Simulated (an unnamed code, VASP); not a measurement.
**NbRe2 in VASP and in the unnamed code**

```
Nb Re
1.0
     4.64805    0.00000    0.00000
    -2.32403    4.02533    0.00000
     0.00000    0.00000    2.60575
Nb Re
1 2
Direct
  0.00000 0.00000 0.00000
  0.33333 0.66667 0.50000
  0.66667 0.33333 0.50000
```

Alike in both runs: functional PBE; k mesh 6 × 6 × 6; occupations gaussian, width 0.1 eV; no spin polarisation.

The unnamed code relaxed the structure, and its values are those at the end. VASP's run is a single point on that final structure, the one shown.

|  | VASP | unnamed code |
| --- | --- | --- |
| version | VASP 6.6.1 | unnamed code |
| potentials or method | VASP PAW PBE potentials, release 64 (Nb_sv, Re) | scalar-relativistic, plane waves, PAW |
| plane-wave cutoff (eV) | 520 | 420 |
| valence electrons in the cell | 27 | 43 |

```tsv
	VASP	unnamed code	unnamed code less VASP
gap on the k mesh at the Fermi level (eV)	none	none	-
pressure (GPa)	-0.7	0.0	+0.68
```

A gap of «none» marks a metal or a gap that the smearing closes. VASP's potentials hold 27 valence electrons a cell and the unnamed code's 43, so a difference there can come from the potentials and not from the codes.

The k mesh is coarse, so the values compare programs but aren't converged. Neither program's run includes spin-orbit coupling.

Cost of the runs:

|  | VASP | unnamed code |
| --- | --- | --- |
| wall time | not given | 12 s |
| run on | 1 core | 1 thread |
| processor | Intel Xeon Platinum 8488C (Sapphire Rapids) | Intel Xeon 6975P-C (Granite Rapids) |
| launch command | `mpirun -np 1 vasp_std > vasp.out` | `dft run input.yaml --threads 1 --pin off --max-ram 2560MiB --backend cpu --events-out ev --progress --plain --runs-dir out` |

Each time is that of a single run on a shared host, so it is rough. The unnamed code's time covers its whole relaxation, of 11 steps. The unnamed code was a development build. These times show the scale of the cost.
